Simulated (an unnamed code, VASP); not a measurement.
**Y in VASP and in the unnamed code**

File INCAR:

```
PREC = Accurate ; ENCUT = 520
EDIFF = 1E-6 ; ISMEAR = 0
SIGMA = 0.15 ; LREAL = F
LASPH = T ; NELM = 60
ALGO = Fast ; ISIF = 2
LWAVE = F ; LCHARG = F
GGA = PS ; NBANDS = 18
```

Contents of KPOINTS:

```
Automatic mesh
0
Gamma
  18 18 8
```

The input POSCAR:

```
Y
1.0
    3.6514992371      0.0000000000      0.0000000000
   -1.8257496185      3.1622911012      0.0237171833
    0.0000000000      0.0431055000      5.7474000000
Y
2
Direct
    0.3333333333      0.6666666667      0.2500000000
    0.6666666667      0.3333333333      0.7500000000
```

Input for the unnamed code:

```yaml
crystal:
  lattice:
    - [3.6514992371, 0.0, 0.0]
    - [-1.8257496185, 3.1622911012, 0.0237171833]
    - [0.0, 0.0431055, 5.7474]
  atoms:
    - { symbol: "Y", position: [0.3333333333, 0.6666666667, 0.25] }
    - { symbol: "Y", position: [0.6666666667, 0.3333333333, 0.75] }
basis:
  ecutwfc: 420
kpoints:
  mp_grid: { grid: [18, 18, 8] }
hamiltonian:
  xc: pbesol
scf:
  occupations: { method: gaussian, width: 0.15 }
output:
  forces: true
  stress: true
  eigenvalues: true
```

Change from the starting cell: strain +0.0150 x Voigt [0, 0, 0, 1, 0, 0], atoms carried along.

Alike in both runs: task single point; functional PBEsol; k mesh 18 × 18 × 8; occupations gaussian, width 0.15 eV; no spin polarisation.

|  | VASP | unnamed code |
| --- | --- | --- |
| version | VASP 6.6.1 | unnamed code |
| potentials or method | VASP PAW PBE potentials, release 64 (Y_sv) | scalar-relativistic, plane waves, PAW |
| plane-wave cutoff (eV) | 520 | 420 |
| valence electrons in the cell | 22 | 22 |

The unnamed code gave:

- gap on the k mesh at the Fermi level (eV): none
- pressure (GPa): -2.2
- traceless stress, the component that is largest in VASP (GPa): -0.48

Q: Estimate VASP's values.

A: gap on the k mesh at the Fermi level (eV): none; pressure (GPa): -2.4; traceless stress, the component that is largest in VASP (GPa): -0.47.

VASP's potentials were made for PBE, not for PBEsol. A gap of «none» marks a metal or a gap that the smearing closes.

How long it took:

- unnamed code: 27 s of wall time on 1 thread of an Arm Neoverse V1, started by `dft run input.yaml --threads 1 --pin off --max-ram 2560MiB --backend cpu --events-out ev --progress --plain --runs-dir out`.

Each run was timed once on a shared host, so it is rough. A time includes anything else that the run computed. The unnamed code was a development build. These times show the scale of the cost.
